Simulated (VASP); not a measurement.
The system is Si3O.

```
CELL_PARAMETERS angstrom
5.34144 0.00000 0.00000
-2.67072 4.62582 0.00000
0.00000 0.00000 4.28733
ATOMIC_POSITIONS crystal
Si 0.83300 0.66600 0.25000
Si 0.16700 0.83300 0.75000
Si 0.33400 0.16700 0.25000
Si 0.16700 0.33400 0.75000
Si 0.83300 0.16700 0.25000
Si 0.66600 0.83300 0.75000
O 0.33333 0.66667 0.25000
O 0.66667 0.33333 0.75000
```

| Item | Value |
| --- | --- |
| Program | VASP 6.6.1 |
| Task | relaxation of cell and atoms |
| Functional | PBE |
| Potentials or basis | VASP PAW PBE potentials, release 64 (Si, O) |
| Cutoff | 600 eV |
| k mesh | 12 × 12 × 10 |
| Occupations | gaussian, width 0.1 eV |
| Spin | no spin polarisation |

At the start: pressure -1.3 GPa; volume 13.24 Å³/atom.

Q: How do energy, volume and symmetry change on relaxing?

A: Over 17 steps the energy falls by 42.4 meV/atom and the volume is 13.13 Å³/atom (-0.8 %); space group P6_3/mmc (No. 194, to 0.1 Å) before and after.

Step by step:
```tsv
step	energy change (eV)	largest force (eV/Å)	pressure (GPa)	volume (Å³)
1	0.0000	0.5169	-1.35	105.93
2	-0.1856	0.1014	0.04	104.18
3	-0.2038	0.1491	0.89	103.50
4	-0.2038	0.1704	0.95	103.45
5	-0.2291	0.2593	-0.07	104.53
6	-0.2851	0.2474	-2.77	107.76
7	-0.2926	0.2268	-2.77	107.82
8	-0.3078	0.1502	-2.74	107.98
9	-0.3049	0.0072	-2.54	108.26
10	-0.3113	0.0721	-2.73	108.11
11	-0.3208	0.0635	-2.19	107.51
12	-0.3373	0.0338	-0.57	105.72
13	-0.3387	0.0216	0.07	105.04
14	-0.3390	0.0107	0.04	105.04
15	-0.3393	0.0209	0.01	105.04
16	-0.3394	0.0146	-0.01	105.05
17	-0.3395	0.0014	-0.05	105.06
```

Final structure:
```cif
data_structure
_symmetry_space_group_name_H-M 'P 1'
_symmetry_Int_Tables_number 1
_cell_length_a 5.1094
_cell_length_b 5.1094
_cell_length_c 4.6472
_cell_angle_alpha 90.000
_cell_angle_beta 90.000
_cell_angle_gamma 120.000
_cell_volume 105.06
loop_
_atom_site_label
_atom_site_type_symbol
_atom_site_fract_x
_atom_site_fract_y
_atom_site_fract_z
_atom_site_occupancy
Si1 Si 0.83446 0.66893 0.25000 1
Si2 Si 0.16554 0.83446 0.75000 1
Si3 Si 0.33107 0.16554 0.25000 1
Si4 Si 0.16554 0.33107 0.75000 1
Si5 Si 0.83446 0.16554 0.25000 1
Si6 Si 0.66893 0.83446 0.75000 1
O1 O 0.33333 0.66667 0.25000 1
O2 O 0.66667 0.33333 0.75000 1
```

Cost: the PBE cell relaxation behind this (8 atoms in its input) took 37 min of wall time on one MPI rank of Intel Xeon 6975P-C (Granite Rapids). Command: `mpirun -np 1 vasp_std > vasp.out`. The host was shared with other jobs, which can slow a run.
